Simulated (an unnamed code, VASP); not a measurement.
**Two plane-wave programs on SiS2**

```
S Si
1.0
    -2.77961    2.77961    4.33698
     2.77961   -2.77961    4.33698
     2.77961    2.77961   -4.33698
S Si
4 2
Direct
  0.65799 0.62500 0.53299
  0.37500 0.90799 0.03299
  0.87500 0.34201 0.96701
  0.09201 0.12500 0.46701
  0.00000 0.00000 0.00000
  0.75000 0.25000 0.50000
```

Alike in both runs: functional r2SCAN; k mesh 6 × 6 × 6; no spin polarisation.

|  | VASP | unnamed code |
| --- | --- | --- |
| version | VASP 6.6.1 | unnamed code |
| potentials or method | VASP PAW PBE potentials, release 64 (S, Si) | unnamed-code PAW |
| plane-wave cutoff (eV) | 550 | 500 |
| occupations | gaussian, width 0.01 eV | fixed |
| valence electrons in the cell | 32 | 32 |
| task | single point | band structure |

```csv
,VASP,unnamed code,unnamed code less VASP
gap on the k mesh at the Fermi level (eV),3.57,3.55,-0.021
least direct gap on the mesh (eV),3.72,3.71,-0.014
pressure (GPa),0.0,0.2,+0.24
rms of the force components (eV/Å),0.001,0.017,+0.0163
```

VASP's potentials were made for PBE, not for r2SCAN. Atom by atom the forces differ by 0.016 eV/Å (rms over components).

Time and hardware:

- unnamed code: 8.1 s of wall time on 2 threads of an AMD EPYC 7R13 (Zen 3), started by `dft run input.yaml --threads 2 --pin off --max-ram 29491MiB --backend cpu --events-out ev --progress --plain --runs-dir out`.

Each time is that of a single run on a shared host, so it is rough. A time includes anything else that the run computed. The unnamed code was a development build.
